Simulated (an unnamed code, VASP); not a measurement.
Ti: VASP beside the unnamed code

Contents of INCAR:

```
  PREC = Accurate
  ENCUT = 520
  EDIFF = 1E-6
  ISMEAR = -1
  SIGMA = 0.1
  LREAL = False
  LASPH = True
  NELM = 100
  ALGO = Normal
  ISIF = 2
  LWAVE = False
  LCHARG = False
  NBANDS = 12
```

Contents of KPOINTS:

```
Automatic mesh
0
Gamma
  15 15 15
```

POSCAR

```
Ti
1.0
    0.0000000000      2.0024352018      2.0024352018
    2.0024352018      0.0000000000      2.0024352018
    2.0024352018      2.0024352018      0.0000000000
Ti
1
Direct
    0.0000000000      0.0000000000      0.0000000000
```

Input for the unnamed code:

```yaml
crystal:
  lattice:
    - [0.0, 2.0024352018, 2.0024352018]
    - [2.0024352018, 0.0, 2.0024352018]
    - [2.0024352018, 2.0024352018, 0.0]
  atoms:
    - { symbol: Ti, position: [0.0, 0.0, 0.0] }
hamiltonian:
  xc: lda
  pseudopotentials:
    kind: paw
    paw:
      Ti: "pseudopotentials/Ti.paw"
basis:
  ecutwfc: 420
  fft_grid_basis: typed
kpoints:
  mp_grid: { grid: [15, 15, 15], shift: [0, 0, 0] }
magnetization:
  spin_polarized: false
scf:
  occupations: { method: fermi_dirac, width: 0.1 }
  lower_state_search: "off"
output:
  stress: true
```

Alike in both runs: task single point; functional LDA; k mesh 15 × 15 × 15; occupations fermi-dirac, width 0.1 eV; no spin polarisation.

|  | VASP | unnamed code |
| --- | --- | --- |
| version | VASP 6.6.1 | unnamed code |
| potentials or method | VASP PAW LDA potentials, release 64 (Ti_sv), cutoff 520 eV | plane waves (420 eV) with PAW, scalar-relativistic |
| valence electrons in the cell | 12 | 12 |

```tsv
	VASP	unnamed code	unnamed code less VASP
pressure (GPa)	-0.1	0.0	+0.15
```

LDA's correlation is that of Perdew and Zunger in VASP and of Perdew and Wang (1992) in the unnamed code.

Cost of the runs:

|  | VASP | unnamed code |
| --- | --- | --- |
| wall time | not given | 0.76 s |
| run on | 1 core | 2 threads |
| processor | Intel Xeon 6975P-C (Granite Rapids) | Arm Neoverse V1 |
| launch command | `mpirun -np 1 vasp_std > vasp.out` | not recorded |

Each time is that of a single run on a host shared with other jobs, which can slow it. A run may also have computed things that aren't shown. The unnamed code was a development build.
